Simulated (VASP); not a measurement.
# Si5GeO12 (P1) in VASP: notebook

Runs on Si5GeO12. Level: PBEsol. Tasks: single point.

Program: VASP 6.6.1. These are calculated values, not measurements. Logs are shortened: lines on timing, memory, paths and dates and some standing lists are left out, and cuts for length are marked.

### 1 The cell of the first run

The typed cell holds 18 atoms: a = 9.911 Å, b = 4.956 Å, c = 5.473 Å, α = 90.00°, β = 90.00°, γ = 120.00°.

### 2 Single point, PBEsol

INCAR reads:

```
PREC     = Accurate       # precision mode
ENCUT    = 600            # plane-wave cutoff, eV
EDIFF    = 1E-6           # SCF threshold, eV
ISMEAR   = 0              # smearing method
SIGMA    = 0.01           # smearing width, eV
LREAL    = F              # projectors in reciprocal space
LASPH    = T              # aspherical terms in the spheres
NELM     = 120            # most SCF steps
ALGO     = Normal         # electronic algorithm
ISIF     = 2              # what is computed and relaxed
LWAVE    = F              # write WAVECAR
LCHARG   = T              # write CHGCAR
GGA      = PS             # functional
LELF     = T              # ELF
LVHAR    = T            
NBANDS   = 68             # bands
GGA_COMPAT= F
```

KPOINTS reads:

```
Automatic mesh
0
Gamma
  1 1 2
```

POSCAR reads:

```
Si5GeO12
1.0
    9.9112400000      0.0000000000      0.0000000000
   -2.4778100000      4.2916930000      0.0000000000
    0.0000000000      0.0000000000      5.4725030000
Si Ge O
5 1 12
Direct
    0.2427430000      0.9978450000      0.3392380000
    0.7389400000      0.0181050000      0.3379610000
    0.5061900000      0.4623650000      0.6592050000
    0.2649480000      0.5479480000      0.9861510000
    0.7707100000      0.5014770000      0.9945300000
    0.0004920000      0.4631220000      0.6753920000
    0.2062570000      0.2697320000      0.2262270000
    0.7086280000      0.2591160000      0.2343840000
    0.3677050000      0.1368200000      0.5534240000
    0.8601410000      0.1280060000      0.5649390000
    0.4217050000      0.5782230000      0.8891300000
    0.9224330000      0.5637480000      0.8959120000
    0.1385380000      0.4080660000      0.7968860000
    0.6357650000      0.4048710000      0.8023020000
    0.0688850000      0.7365970000      0.4567860000
    0.5567320000      0.6894660000      0.4386310000
    0.2950790000      0.8436120000      0.1282460000
    0.7808360000      0.8371880000      0.1149170000
```

Potentials or basis: VASP PAW PBE potentials, release 64 (Si, Ge_d, O).

The run is started by

```bash
$ cat potpaw_PBE.64/Si/POTCAR potpaw_PBE.64/Ge_d/POTCAR potpaw_PBE.64/O/POTCAR > POTCAR
$ mpirun -np 1 vasp_std > vasp.out
```

OUTCAR:

```text
PREC = Accurate
   ENCUT = 600
   EDIFF = 1E-6
   ISMEAR = 0
   LREAL = F
   LASPH = T
   NELM = 120
   ISIF = 2
   GGA = PS

 ion  position               nearest neighbor table
   1  0.243  0.998  0.339-   9 1.59  17 1.61   7 1.68  15 1.68   3 3.03   4 3.04
   2  0.739  0.018  0.338-   8 1.48  10 1.62  18 1.68  16 1.81   5 2.94   3 3.11
   3  0.506  0.462  0.659-  16 1.55   9 1.61  14 1.65  11 1.76   1 3.03   2 3.11   5 3.13
   4  0.265  0.548  0.986-  13 1.50  17 1.55  11 1.58   7 1.78   6 2.97   1 3.04
   5  0.771  0.501  0.995-  12 1.48  14 1.58   8 1.67  18 1.74   2 2.94   6 2.95   3 3.13
   6  0.000  0.463  0.675-  12 1.64  10 1.66  13 1.66  15 1.68   5 2.95   4 2.97
   7  0.206  0.270  0.226-   1 1.68   4 1.78
   8  0.709  0.259  0.234-   2 1.48   5 1.67
   9  0.368  0.137  0.553-   1 1.59   3 1.61
  10  0.860  0.128  0.565-   2 1.62   6 1.66
  11  0.422  0.578  0.889-   4 1.58   3 1.76
  12  0.922  0.564  0.896-   5 1.48   6 1.64
  13  0.139  0.408  0.797-   4 1.50   6 1.66
  14  0.636  0.405  0.802-   5 1.58   3 1.65
  15  0.069  0.737  0.457-   6 1.68   1 1.68
  16  0.557  0.689  0.439-   3 1.55   2 1.81
  17  0.295  0.844  0.128-   4 1.55   1 1.61
  18  0.781  0.837  0.115-   2 1.68   5 1.74

  Warning from LATTYP: Monoclinic adjustment (A1->A3, A2->A1, A3->A2)!
  LATTYP: Found a simple orthorhombic cell.
 ALAT       =     4.9556201632
 B/A-ratio  =     1.1043023516
 C/A-ratio  =     1.7320507695

  Lattice vectors:

 A1 = (  -2.4778100000,   4.2916930000,   0.0000000000)
 A2 = (   0.0000000000,   0.0000000000,   5.4725030000)
 A3 = (   7.4334300000,   4.2916930000,   0.0000000000)

Analysis of symmetry for initial positions (statically):
=====================================================================
 Subroutine PRICEL returns:
 Original cell was already a primitive cell.

 Routine SETGRP: Setting up the symmetry group for a
 simple orthorhombic supercell.

 Subroutine GETGRP returns: Found  1 space group operations
 (whereof  1 operations were pure point group operations)
 out of a pool of  8 trial point group operations.

The static configuration has the point symmetry C_1 .

Analysis of symmetry for dynamics (positions and initial velocities):
=====================================================================
 Subroutine PRICEL returns:
 Original cell was already a primitive cell.

 Routine SETGRP: Setting up the symmetry group for a
 simple orthorhombic supercell.

 Subroutine GETGRP returns: Found  1 space group operations
 (whereof  1 operations were pure point group operations)
 out of a pool of  8 trial point group operations.

The dynamic configuration has the point symmetry C_1 .

 Subroutine INISYM returns: Found  1 space group operations
 (whereof  1 operations are pure point group operations),
 and found     1 'primitive' translations

----------------------------------------------------------------------------------------

                                     Primitive cell

  volume of cell :     232.7784

  direct lattice vectors                    reciprocal lattice vectors
     9.911240000  0.000000000  0.000000000     0.100895549  0.058252070  0.000000000
    -2.477810000  4.291693000  0.000000000     0.000000000  0.233008279  0.000000000
     0.000000000  0.000000000  5.472503000     0.000000000  0.000000000  0.182731741

  length of vectors
     9.911240000  4.955620163  5.472503000     0.116504143  0.233008279  0.182731741

  position of ions in fractional coordinates (direct lattice)
     0.242743000  0.997845000  0.339238000
     0.738940000  0.018105000  0.337961000
     0.506190000  0.462365000  0.659205000
     0.264948000  0.547948000  0.986151000
     0.770710000  0.501477000  0.994530000
     0.000492000  0.463122000  0.675392000
[... 10 lines left out ...]
     0.295079000  0.843612000  0.128246000
     0.780836000  0.837188000  0.114917000

  ion indices of the primitive-cell ions
   primitive index   ion index
                 1           1
                 2           2
                 3           3
                 4           4
                 5           5
                 6           6
[... 10 lines left out ...]
                17          17
                18          18

----------------------------------------------------------------------------------------

 KPOINTS: Automatic mesh

Automatic generation of k-mesh.
 Grid dimensions read from file:
 generate k-points for:    1    1    2

 Generating k-lattice:

  Cartesian coordinates                     Fractional coordinates (reciprocal lattice)
     0.100895549  0.058252070  0.000000000     1.000000000  0.000000000  0.000000000
     0.000000000  0.233008279  0.000000000     0.000000000  1.000000000  0.000000000
     0.000000000  0.000000000  0.091365870     0.000000000  0.000000000  0.500000000

  Length of vectors
     0.116504143  0.233008279  0.091365870

  Shift w.r.t. Gamma in fractional coordinates (k-lattice)
     0.000000000  0.000000000  0.000000000

 Subroutine IBZKPT returns following result:
 ===========================================

 Found      2 irreducible k-points:

 Following reciprocal coordinates:
            Coordinates               Weight
  0.000000  0.000000  0.000000      1.000000
  0.000000  0.000000  0.500000      1.000000
   k-points           NKPTS =      2   k-points in BZ     NKDIM =      2   number of bands    NBANDS=     68
   number of dos      NEDOS =    301   number of ions     NIONS =     18
   total plane-waves  NPLWV = 153600
   dimension x,y,z NGX =    80 NGY =   40 NGZ =   48
   dimension x,y,z NGXF=   160 NGYF=   80 NGZF=   96
   ions per type =               5   1  12
   NGX,Y,Z   is equivalent  to a cutoff of  13.42, 13.42, 14.58 a.u.
   NGXF,Y,Z  is equivalent  to a cutoff of  26.84, 26.84, 29.16 a.u.
 SYSTEM =  unknown system
   PREC   = accura    normal or accurate (medium, high low for compatibility)
   ISTART =      0    job   : 0-new  1-cont  2-samecut
   ICHARG =      2    charge: 1-file 2-atom 10-const
   ISPIN  =      1    spin polarized calculation?
   LNONCOLLINEAR =      F non collinear calculations
   LSORBIT =      F    spin-orbit coupling
   LASPH  =      T    aspherical Exc in radial PAW
   ENCUT  =  600.0 eV  44.10 Ry    6.64 a.u.  19.80  9.90 10.93*2*pi/ulx,y,z
   NELM   =    120;   NELMIN=  2; NELMDL= -5     # of ELM steps
   EDIFF  = 0.1E-05   stopping-criterion for ELM
   LREAL  =      F    real-space projection
   EDIFFG = 0.1E-04   stopping-criterion for IOM
   NSW    =      0    number of steps for IOM
   IBRION =     -1    ionic relax: 0-MD 1-quasi-New 2-CG
   NFREE  =      0    steps in history (QN), initial steepest desc. (CG)
   ISIF   =      2    stress and relaxation
   ISYM   =      2    0-nonsym 1-usesym 2-fastsym
   POTIM  = 0.5000    time-step for ionic-motion
   TEBEG  =    0.0;   TEEND  =   0.0 temperature during run
   PSTRESS=    0.0 pullay stress
   NELECT =     106.0000    total number of electrons
   NUPDOWN=      -1.0000    fix difference up-down
   EMIN   =  10.00;   EMAX   =-10.00  energy-range for DOS
   EFERMI =   0.00;   METHOD = LEGACY
   ISMEAR =     0;   SIGMA  =   0.01  broadening in eV -4-tet -1-fermi 0-gaus
   EFERMI_NEDOS =   21; number of points for ismear=-14 and -15
   IALGO  =     38    algorithm
   IMIX   =      4    mixing-type and parameters
     AMIX     =   0.40;   BMIX     =  1.00
     AMIX_MAG =   1.60;   BMIX_MAG =  1.00
  volume/ion in A,a.u.               =      12.93        87.27
  Fermi-wavevector in a.u.,A,eV,Ry     =   1.259493  2.380097 21.583244  1.586324
  Thomas-Fermi vector in A             =   2.393050
   LORBIT       =      0    0 simple, 1 ext, 2 COOP (PROOUT), +10 PAW based schemes
   GGA     = PS    functional components
   LHFCALC =     F    Hartree Fock is set to
   AEXX    =    0.0000 exact exchange contribution
   IVDW    =     0    specifies the selected vdW correction
   LEPSILON=     F    determine dielectric tensor
   LRPA    =     F    only Hartree local field effects (RPA)
 non-spin polarized calculation
 Gauss-broadening in eV      SIGMA  =   0.01
  energy-cutoff  :      600.00
  volume of cell :      232.78
 maximum number of plane-waves:      7757
 NGX is ok and might be reduce to    80

 number of electron     106.0000004 magnetization

 Free energy of the ion-electron system (eV)
  ---------------------------------------------------
  ext. energy  EPLUGINS =         0.00000000
  ---------------------------------------------------
  free energy    TOTEN  =      -139.85358694 eV

  energy without entropy =     -139.85358694  energy(sigma->0) =     -139.85358694

 E-fermi :   1.5354     XC(G=0):  -9.4192

 val. band max:        1.4338910087   @ k =   0.0000   0.0000   0.5000
 cond. band min:       6.0638061953   @ k =   0.0000   0.0000   0.0000
 fundamental gap:      4.6299151865
 Fermi energy:         1.5353844706

 k-point     1 :       0.0000    0.0000    0.0000
  band No.  band energies     occupation
      1     -22.6461      2.00000
      2     -22.5331      2.00000
      3     -22.4477      2.00000
      4     -22.0466      2.00000
      5     -22.0321      2.00000
      6     -19.1029      2.00000
[... 57 lines left out ...]
     64      11.0923      0.00000
     65      11.3169      0.00000

 k-point     2 :       0.0000    0.0000    0.5000
  band No.  band energies     occupation
      1     -22.6472      2.00000
      2     -22.5331      2.00000
      3     -22.4484      2.00000
      4     -22.0464      2.00000
      5     -22.0321      2.00000
      6     -18.9286      2.00000
[... 57 lines left out ...]
     64      10.7546      0.00000
     65      11.1556      0.00000
 [bands above 65 left out]

------------------------ aborting loop because EDIFF is reached ----------------------------------------

  FORCE on cell =-STRESS in cart. coord.  units (eV):
  Direction    XX          YY          ZZ          XY          YZ          ZX
  --------------------------------------------------------------------------------------
  -------------------------------------------------------------------------------------
  Total       16.7142069      6.4810962     10.0063418      2.3803159      2.0574202      4.2899910
  in kB      115.0412804     44.6083750     68.8720904     16.3833435     14.1609024     29.5273391
  external PRESSURE =      76.1739153 kB  Pullay stress =       0.0000000 kB

 VOLUME and BASIS-vectors are now :
 -----------------------------------------------------------------------------
  energy-cutoff  :      600.00
  volume of cell :      232.78
      direct lattice vectors                 reciprocal lattice vectors
     9.911240000  0.000000000  0.000000000     0.100895549  0.058252070  0.000000000
    -2.477810000  4.291693000  0.000000000     0.000000000  0.233008279  0.000000000
     0.000000000  0.000000000  5.472503000     0.000000000  0.000000000  0.182731741

 POSITION                                       TOTAL-FORCE (eV/Angst)
 -----------------------------------------------------------------------------------
     -0.06659      4.28244      1.85648        -3.480270      1.297616     -0.818345
      7.27895      0.07770      1.84949         2.985649     -8.365207      1.192922
      3.87132      1.98433      3.60750        -1.736092     -0.457411      3.765061
      1.26825      2.35162      5.39671         4.436879     -2.505255      5.160229
      6.39613      2.15219      5.44257        -7.367085      2.258022      5.131236
     -1.14265      1.98758      3.69608         1.399926      0.348907     -2.002168
[... 10 lines left out ...]
      0.83429      3.62052      0.70183        -0.259309      2.342271      0.118910
      5.66466      3.59295      0.62888         1.269759     -0.215216     -0.112592
 -----------------------------------------------------------------------------------
    total drift:                               -0.000151      0.000208      0.001738

  FREE ENERGIE OF THE ION-ELECTRON SYSTEM (eV)
  ---------------------------------------------------
  free  energy   TOTEN  =      -139.8535869411 eV

  energy  without entropy=     -139.8535869411  energy(sigma->0) =     -139.85358694
```

Wall time 63 s (1 thread of Intel Xeon 8481C, shared host); peak memory 0.38 GiB.

Results:

```
Free energy            : -139.8536 eV
Pressure               : 7.6 GPa
Largest force          : 9.258 eV/Å
Band gap on the k mesh : 4.63 eV (least direct gap 4.70 eV)
```

Forces in eV/Å, atoms in the order of the input:
```
Si  -3.480  1.298 -0.818
Si   2.986 -8.365  1.193
Si  -1.736 -0.457  3.765
Si   4.437 -2.505  5.160
Si  -7.367  2.258  5.131
Ge   1.400  0.349 -2.002
O    0.404 -0.543 -0.348
O   -3.568  4.125 -2.284
O    0.792 -0.588  0.832
O   -1.054 -2.637 -1.206
O    3.081 -0.176 -2.505
O    2.942  2.033  0.767
O   -1.245 -2.049 -2.522
O   -1.248 -0.828 -1.824
O    0.800  1.870 -1.678
O    1.846  4.090 -1.667
O   -0.259  2.342  0.119
O    1.270 -0.215 -0.113
```

Stress tensor (GPa, compression positive):
```
11.50  1.64  2.95
 1.64  4.46  1.42
 2.95  1.42  6.89
```

Levels at points of the mesh, in eV from the valence-band top:
| k point | band 49 | band 50 | band 51 | band 52 | band 53 | band 54 | band 55 | band 56 | band 57 | band 58 |
| --- | --- | --- | --- | --- | --- | --- | --- | --- | --- | --- |
| (0.00, 0.00, 0.00) | -1.01 | -0.77 | -0.49 | -0.13 | -0.07 | 4.63 | 7.01 | 7.39 | 7.96 | 8.30 |
| (0.00, 0.00, 0.50) | -0.78 | -0.71 | -0.44 | -0.23 | 0.00 | 6.24 | 6.75 | 7.40 | 7.80 | 8.05 |

Caveat: the k points lie up to 1.27 Å⁻¹ apart; the PAW data sets were made with another functional, which shifts forces and pressure a little. A k mesh can miss the band edges.

### 3 Single point, PBEsol

INCAR reads:

```
PREC = Accurate
ENCUT = 600
EDIFF = 1E-6
ISMEAR = -1
SIGMA = 0.05
LREAL = False
LASPH = True
NELM = 120
ALGO = Normal
ISIF = 2
LWAVE = False
LCHARG = False
GGA = PS
NBANDS = 68
GGA_COMPAT = False
```

KPOINTS reads:

```
Automatic mesh
0
Gamma
  2 2 2
  0.5 0.5 0.5
```

POSCAR is that of step 2.

Potentials or basis: VASP PAW PBE potentials, release 64 (Si, Ge_d, O).

The run is started by

```bash
$ cat potpaw_PBE.64/Si/POTCAR potpaw_PBE.64/Ge_d/POTCAR potpaw_PBE.64/O/POTCAR > POTCAR
$ mpirun -np 1 vasp_std > vasp.out
```

It took 1.7 min on 1 thread of Intel Xeon 8481C, shared host; peak memory 0.41 GiB.

The run converged. Its results:

- Free energy: -140.1643 eV
- Pressure: 7.8 GPa
- Largest force: 9.292 eV/Å
- Band gap on the k mesh: 5.68 eV (least direct gap 5.71 eV)

Forces on the atoms (eV/Å):
```
Si  -3.302  1.137 -0.886
Si   3.171 -8.581  1.191
Si  -1.755 -0.440  3.758
Si   4.484 -2.707  5.250
Si  -7.329  2.024  5.342
Ge   1.367  0.404 -1.995
O    0.821 -0.014 -0.874
O   -3.237  4.669 -3.061
O    0.729 -0.590  0.834
O   -1.103 -2.633 -1.189
O    3.074 -0.195 -2.469
O    2.961  1.982  0.803
O   -1.230 -2.000 -2.530
O   -1.226 -0.789 -1.842
O    0.826  1.838 -1.733
O    1.867  4.076 -1.697
O   -0.865  2.148  0.654
O    0.748 -0.329  0.445
```

Stress tensor (GPa, compression positive):
```
11.73  1.36  3.45
 1.36  4.78  1.75
 3.45  1.75  6.96
```

Levels at points of the mesh, in eV from the valence-band top:
```csv
k point,band 50,band 51,band 52,band 53,band 54,band 55,band 56,band 57
"(0.25, 0.25, 0.25)",-0.77,-0.47,-0.22,-0.11,6.02,6.63,7.72,8.00
```

Caveat: the k points lie up to 0.63 Å⁻¹ apart; the PAW data sets were made with another functional, which shifts forces and pressure a little; a shifted mesh leaves out Γ, where band edges can lie. A k mesh can miss the band edges.
